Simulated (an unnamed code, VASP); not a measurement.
# BaZnSbF in VASP and in the unnamed code

```
Ba Zn Sb F
1.0
     4.49801    0.00000    0.00000
     0.00000    4.49801    0.00000
     0.00000    0.00000    9.84861
Ba Zn Sb F
2 2 2 2
Direct
  0.00000 0.50000 0.35071
  0.50000 0.00000 0.64929
  0.50000 0.50000 0.00000
  0.00000 0.00000 0.00000
  0.50000 0.00000 0.16501
  0.00000 0.50000 0.83499
  0.50000 0.50000 0.50000
  0.00000 0.00000 0.50000
```

Alike in both runs: task single point; functional r2SCAN; k mesh 6 × 6 × 2; occupations fermi-dirac, width 0.02 eV; no spin polarisation.

|  | VASP | unnamed code |
| --- | --- | --- |
| version | VASP 6.6.1 | unnamed code |
| potentials or method | VASP PAW PBE potentials, release 64 (Ba_sv, Zn, Sb, F) | plane waves, PAW |
| plane-wave cutoff (eV) | 660 | 500 |
| valence electrons in the cell | 68 | 88 |

|  | VASP | unnamed code | unnamed code less VASP |
| --- | --- | --- | --- |
| pressure (GPa) | -1.0 | -1.5 | -0.48 |
| traceless stress, the component that is largest in VASP (GPa) | 0.11 | 0.12 | +0.012 |
| rms of the force components (eV/Å) | 0.042 | 0.051 | +0.0098 |

VASP's potentials were made for PBE, not for r2SCAN. Atom by atom the forces differ by 0.026 eV/Å (rms over components). With one functional, cell and mesh, what is left measures potentials, basis and numerics. VASP's potentials hold 68 valence electrons a cell and the unnamed code's 88, so a difference there can come from the potentials and not from the codes.

Spin-orbit coupling is off throughout.

Cost of the runs:

- unnamed code: 16 s of wall time on 2 threads of an Arm Neoverse V2, started by `dft run input.yaml --threads 2 --pin off --max-ram 3686MiB --backend cpu --events-out ev --progress --plain --runs-dir out`.

Each time is that of a single run on a shared host, so it is rough. A time includes anything else that the run computed. The unnamed code was a development build. These times show the scale of the cost.
